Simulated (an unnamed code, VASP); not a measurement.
# Two plane-wave programs on BaTiO3

```xyz
5
Lattice="2.8401 1.6397 2.3314 -2.8401 1.6397 2.3314 0.0000 -3.2794 2.3314" Properties=species:S:1:pos:R:3 pbc="T T T"
Ba    0.0000    0.0000   -0.0224
Ti    0.0000    0.0000    3.3806
O     0.0000    1.6082    2.4224
O    -1.3927   -0.8041    2.4224
O     1.3927   -0.8041    2.4224
```

Alike in both runs: functional r2SCAN; k mesh 6 × 6 × 6; no spin polarisation.

The unnamed code relaxed the structure, and its values are those at the end. VASP's run is a single point on that final structure, the one shown.

|  | VASP | unnamed code |
| --- | --- | --- |
| version | VASP 6.6.1 | unnamed code |
| potentials or method | VASP PAW PBE potentials, release 64 (Ba_sv, Ti_sv, O), cutoff 520 eV | plane waves, PAW |
| occupations | gaussian, width 0.01 eV | fixed |
| valence electrons in the cell | 40 | 40 |

```csv
,VASP,unnamed code,unnamed code less VASP
pressure (GPa),1.9,0.0,-1.92
rms of the force components (eV/Å),0.064,0.000,-0.0641
```

VASP's potentials were made for PBE, not for r2SCAN.

Neither program's run includes spin-orbit coupling.
